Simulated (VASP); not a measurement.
## Nd2Hf2F: single point with PBE

Crystal: Nd2Hf2F.

```
CELL_PARAMETERS angstrom
3.90432 0.00000 0.00000
0.00000 3.90432 0.00000
0.00000 0.00000 8.99118
ATOMIC_POSITIONS crystal
Nd 0.50000 0.50000 0.19903
Nd 0.50000 0.50000 0.80097
Hf 0.00000 0.50000 0.50000
Hf 0.50000 0.00000 0.50000
F 0.00000 0.00000 0.00000
```

The cell was built from a structure type or drawn by symmetry, and may not be a known phase.

| Property | Result |
| --- | --- |
| Program | VASP 6.6.1 |
| Task | single point |
| Functional | PBE |
| Potentials or basis | VASP PAW PBE potentials, release 64 (Nd_3, Hf_pv, F), 4f in core |
| Cutoff | 600 eV |
| k mesh | 10 × 10 × 4 |
| Occupations | gaussian, width 0.1 eV |
| Spin | no spin polarisation |
| Dipole correction | no |
| Mended | yes |
| Further INCAR settings | ALGO = Normal; EDIFF = 1e-06; NBANDS = 32 |

```
Pressure               : 0.1 GPa
Largest force          : 0.064 eV/Å
Band gap on the k mesh : zero (an odd number of electrons rules out a gap without spin polarisation)
```

Forces on the atoms (eV/Å):
```
Nd   0.000  0.000 -0.064
Nd   0.000  0.000  0.064
Hf   0.000  0.000  0.000
Hf   0.000  0.000  0.000
F    0.000  0.000  0.000
```

Stress tensor (GPa, compression positive):
```
-0.03  0.00  0.00
 0.00 -0.03  0.00
 0.00  0.00  0.46
```

Levels at points of the mesh, in eV from the Fermi level:
```csv
k point,band 20,band 21,band 22,band 23,band 24,band 25,band 26,band 27,band 28,band 29
"(0.00, 0.00, 0.00)",-3.16,-1.98,-1.40,-1.22,-0.89,-0.32,-0.32,-0.06,0.51,1.40
"(0.50, 0.00, 0.00)",-2.51,-0.97,-0.75,-0.67,-0.12,0.07,0.90,1.13,1.38,1.46
"(0.50, 0.50, 0.00)",-2.17,-1.83,-1.73,-0.64,-0.51,0.13,0.13,1.15,1.15,1.98
"(0.00, 0.00, 0.50)",-3.07,-2.22,-1.40,-1.36,-0.64,-0.42,-0.41,-0.41,-0.18,1.94
"(0.50, 0.00, 0.50)",-2.41,-1.20,-1.14,-0.77,-0.11,0.26,0.59,0.91,1.38,1.42
"(0.50, 0.50, 0.50)",-2.14,-2.14,-2.03,-0.13,0.29,0.29,0.57,0.57,0.74,1.36
```

Run time: 2.6 min on 1 thread of Intel(R) Xeon(R) 6975P-C (Granite Rapids), with other jobs on the host, peak memory 0.46 GiB.

Caveat: spin-orbit coupling is left out, which moves the levels of the heavy elements; the 4f electrons are frozen in the core, so they carry no moment and show no levels; an odd number of electrons without spin polarisation forces a metal; a magnetic or distorted state may lie lower; the run has no spin polarisation. Spin polarisation is off, so any magnetic state and its effect on volume and gap are missing.
